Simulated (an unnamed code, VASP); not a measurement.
**FeO: VASP beside the unnamed code**

```
CELL_PARAMETERS angstrom
1.48782 0.85899 2.46814
-1.48782 0.85899 2.46814
0.00000 -1.71798 2.46814
ATOMIC_POSITIONS crystal
Fe 0.00000 0.00000 0.00000
O 0.50000 0.50000 0.50000
```

Alike in both runs: task single point; functional PBE; k mesh 11 × 11 × 11; occupations fermi-dirac, width 0.05 eV; collinear spin.

```csv
,VASP,unnamed code
version,VASP 6.6.1,unnamed code
potentials or method,"VASP PAW PBE potentials, release 64 (Fe_sv, O_h)",unnamed-code PAW
plane-wave cutoff (eV),1340,420
valence electrons in the cell,22,22
```

The unnamed code gave:

```
gap on the k mesh at the Fermi level (eV)                     : none
pressure (GPa)                                                : 11.6
traceless stress, the component that is largest in VASP (GPa) : -0.52
net moment per atom (μB)                                      : 2.00
size of the moment on the site where the two differ most (μB) : 0.33
```

What did VASP give for the same quantities?

gap on the k mesh at the Fermi level (eV): none; pressure (GPa): 10.8; traceless stress, the component that is largest in VASP (GPa): -0.53; net moment per atom (μB): 2.00; size of the moment on the site where the two differ most (μB): 0.24.

Site moments also hang on the region over which each program counts them. A gap of «none» marks a metal or a gap that the smearing closes. The functional is the same, so the differences come from potentials, cutoffs and numerics.

How long it took:

- unnamed code: 4.5 s of wall time on 2 threads of an AMD EPYC 7R43 (Zen 3), started by `dft run input.yaml --threads 2 --pin off --max-ram 5632MiB --backend cpu --events-out ev --progress --plain --runs-dir out`.

Each run was timed once on a shared host, so it is rough. A time includes anything else that the run computed. The unnamed code was a development build.
